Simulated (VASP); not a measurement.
Write the native input for VASP 6.6.1 that does the following.

| Item | Value |
| --- | --- |
| Task | single point |
| Functional | PBE |
| Potentials or basis | VASP PAW PBE potentials, release 64 (Au, I) |
| Cutoff | 520 eV |
| k mesh | 6 × 6 × 6 |
| Occupations | gaussian, width 0.05 eV |
| Spin | no spin polarisation |
| Dipole correction | no |
| Further INCAR settings | ALGO = Normal; EDIFF = 1e-06; NBANDS = 24 |

The structure of AuI3 lies in POSCAR:

```
AuI3
1.0
    5.6929682935      0.0000000000      0.0000000000
    0.0000000000      5.6929682935      0.0000000000
    0.0000000000      0.0000000000      5.6929682935
Au I
1 3
Direct
    0.0000000000      0.0000000000      0.0000000000
    0.5000000000      0.0000000000      0.0000000000
    0.0000000000      0.0000000000      0.5000000000
    0.0000000000      0.5000000000      0.0000000000
```

One way to write it, as run:

INCAR

```
SYSTEM = AuI3
ALGO = Normal
EDIFF = 1E-6
ENCUT = 520
GGA = PE
ISIF = 2
ISMEAR = 0
LASPH = .True.
LCHARG = .False.
LREAL = .False.
LWAVE = .False.
NBANDS = 24
NELM = 100
PREC = Accurate
SIGMA = 0.05
```

KPOINTS

```
k-points
0
Gamma
  6 6 6
  0 0 0
```

Potentials or basis: VASP PAW PBE potentials, release 64 (Au, I).

Command:

```bash
$ cat potpaw_PBE.64/Au/POTCAR potpaw_PBE.64/I/POTCAR > POTCAR
$ mpirun -np 1 vasp_std > vasp.out
```

It gave:

```
Pressure               : -0.1 GPa
Band gap on the k mesh : zero (bands 16 and 17 overlap by 2.19 eV)
```

Caveat: spin-orbit coupling is left out, which moves the levels of the heavy elements.

It took 34 s on 1 thread of Intel(R) Xeon(R) 6975P-C (Granite Rapids), on a shared host, peak memory 0.29 GiB.
